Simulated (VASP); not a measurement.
Input of a VASP 6.6.1 run:

Contents of INCAR:

```
PREC = Accurate ; ENCUT = 600
EDIFF = 1E-6 ; ISMEAR = -1
SIGMA = 0.01 ; LREAL = F
LASPH = T ; NELM = 200
ALGO = Normal ; ISIF = 2
LWAVE = F ; LCHARG = F
GGA = PE ; NBANDS = 28
GGA_COMPAT = F ; LMAXMIX = 6
```

Contents of KPOINTS:

```
Automatic mesh
0
Gamma
  6 6 4
```

Contents of POSCAR:

```
La2O3
1.0
    3.9405726867     -0.0000000289      0.0000000000
   -1.9702863183      3.4126360666      0.0000000000
    0.0000000000      0.0000000000      6.1878594180
La O
2 3
Direct
    0.6695046330      0.3306761856      0.7528389289
    0.3304953664      0.6693238140      0.2471610714
    0.6680784379      0.3318324146      0.3535638795
    0.3319215614      0.6681675850      0.6464361208
    0.0000000000      0.0000000000      0.0000000000
```

Potentials or basis: VASP PAW PBE potentials, release 64 (La, O).

Run with:

```sh
$ cat potpaw_PBE.64/La/POTCAR potpaw_PBE.64/O/POTCAR > POTCAR
$ mpirun -np 1 vasp_std > vasp.out
```

Question: Predict the band gap on the k mesh.

Answer: 3.84 eV (least direct gap 3.97 eV).

Question: What does it give for the pressure?

Answer: -0.4 GPa.

Question: Predict the largest force.

Answer: 0.147 eV/Å.

Forces on the atoms (eV/Å):
```
La  -0.126  0.071 -0.003
La   0.126 -0.071  0.003
O   -0.120  0.069  0.048
O    0.120 -0.069 -0.048
O    0.000  0.000  0.000
```

Caveat: spin-orbit coupling is left out, which moves the levels of the heavy elements. A k mesh can miss the band edges.

Cost: the PBE single point behind this (5 atoms in its input) took 7.6 min on one MPI rank of AMD EPYC 7R13. The host was shared with other jobs.
